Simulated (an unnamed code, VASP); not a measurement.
# CdS in VASP and in the unnamed code

```
Cd S
1.0
     4.20461    0.00000    0.00000
    -2.10231    3.64130    0.00000
     0.00000    0.00000    6.82565
Cd S
2 2
Direct
  0.66667 0.33333 0.50000
  0.33333 0.66667 0.00000
  0.66667 0.33333 0.87500
  0.33333 0.66667 0.37500
```

Alike in both runs: task single point; functional RPBE; dispersion D4; k mesh 7 × 7 × 4; occupations fermi-dirac, width 0.05 eV; no spin polarisation.

|  | VASP | unnamed code |
| --- | --- | --- |
| version | VASP 6.6.1 | unnamed code |
| potentials or method | VASP PAW PBE potentials, release 64 (Cd_sv_GW, S) | unnamed-code PAW |
| plane-wave cutoff (eV) | 630 | 420 |
| valence electrons in the cell | 52 | 52 |

VASP gave:

```
gap on the k mesh at the Fermi level (eV)                     : 1.29
least direct gap on the mesh (eV)                             : 1.29
pressure (GPa)                                                : -2.2
traceless stress, the component that is largest in VASP (GPa) : 0.28
rms of the force components (eV/Å)                            : 0.040
```

Question: Estimate the unnamed code's values.

Answer: gap on the k mesh at the Fermi level (eV): 1.29; least direct gap on the mesh (eV): 1.29; pressure (GPa): -2.1; traceless stress, the component that is largest in VASP (GPa): 0.28; rms of the force components (eV/Å): 0.039.

VASP's potentials were made for PBE, not for RPBE. Atom by atom the forces differ by 0.000 eV/Å (rms over components).

Noted on the unnamed code's run: odd divisions of the mesh miss points on the zone boundary, where band edges often lie, so the gap on the mesh can be too wide.

How long it took:

|  | VASP | unnamed code |
| --- | --- | --- |
| wall time | not given | 2.7 s |
| run on | 1 core | 2 threads |
| processor | Intel Xeon Platinum 8259CL (Skylake/Cascade Lake) | Arm Neoverse V2 |
| launch command | `mpirun -np 1 vasp_std > vasp.out` | `dft run input.yaml --threads 2 --pin off --max-ram 5120MiB --backend cpu --events-out ev --progress --plain --runs-dir out` |

Each run was timed once on a host shared with other jobs, which can slow it. A run may also have computed things that aren't shown. The unnamed code was a development build.
